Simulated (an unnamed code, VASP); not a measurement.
# Two plane-wave programs on Sc

File INCAR:

```
SYSTEM = Sc
ALGO     = Normal         ! electronic algorithm
EDIFF    = 1E-6           ! SCF threshold, eV
ENCUT    = 520            ! plane-wave cutoff, eV
GGA      = PE             ! functional
ISIF     = 2              ! what is computed and relaxed
ISMEAR   = -1             ! smearing method
LASPH    = .True.         ! aspherical terms in the spheres
LCHARG   = .True.         ! write CHGCAR
LELF     = .True.         ! ELF
LREAL    = .False.        ! projectors in reciprocal space
LVHAR    = .True.       
LWAVE    = .False.        ! write WAVECAR
NBANDS   = 30             ! bands
NELM     = 60             ! most SCF steps
PREC     = Accurate       ! precision mode
SIGMA    = 0.1            ! smearing width, eV
```

File KPOINTS:

```
k-points
0
Gamma
  12 12 4
  0 0 0
```

File POSCAR:

```
Sc
1.0
    3.4227881873      0.0000000000      0.0000000000
   -1.7113940936      2.9642215220      0.0000000000
    0.0000000000      0.0000000000     10.9247995176
Sc
4
Direct
    0.0000000000      1.0000000000      0.0000000000
    0.0000000000      1.0000000000      0.5000000000
    0.3333333333      0.6666666667      0.2500000000
    0.6666666667      0.3333333333      0.7500000000
```

Input for the unnamed code:

```yaml
crystal:
  lattice:
    - [3.4227881873, 0.0, 0.0]
    - [-1.7113940936, 2.964221522, 0.0]
    - [0.0, 0.0, 10.9247995176]
  atoms:
    - { symbol: Sc, position: [0.0, 1.0, 0.0] }
    - { symbol: Sc, position: [0.0, 1.0, 0.5] }
    - { symbol: Sc, position: [0.3333333333, 0.6666666667, 0.25] }
    - { symbol: Sc, position: [0.6666666667, 0.3333333333, 0.75] }
hamiltonian:
  xc: pbe
  pseudopotentials:
    kind: paw
    paw:
      Sc: "pseudopotentials/Sc.paw"
basis:
  ecutwfc: 420
  fft_grid_basis: typed
kpoints:
  mp_grid: { grid: [12, 12, 4], shift: [0, 0, 0] }
magnetization:
  spin_polarized: false
scf:
  occupations: { method: fermi_dirac, width: 0.1 }
  lower_state_search: "off"
output:
  stress: true
```

Alike in both runs: task single point; functional PBE; k mesh 12 × 12 × 4; occupations fermi-dirac, width 0.1 eV; no spin polarisation.

|  | VASP | unnamed code |
| --- | --- | --- |
| version | VASP 6.6.1 | unnamed code |
| potentials or method | VASP PAW PBE potentials, release 64 (Sc_sv) | plane waves (420 eV) with PAW, scalar-relativistic |
| plane-wave cutoff (eV) | 520 | 420 |
| valence electrons in the cell | 44 | 44 |

|  | VASP | unnamed code | unnamed code less VASP |
| --- | --- | --- | --- |
| pressure (GPa) | -4.9 | -4.9 | -0.01 |

Run times:

- unnamed code: 15 s of wall time on 1 thread of an Intel Xeon Platinum 8259CL (Skylake/Cascade Lake), started by `dft run input.yaml --threads 1 --pin off --max-ram 3584MiB --backend cpu --events-out ev --progress --plain --runs-dir out`.

Each run was timed once on a host shared with other jobs, which can slow it. A time includes anything else that the run computed. The unnamed code was a development build. These times show the scale of the cost.
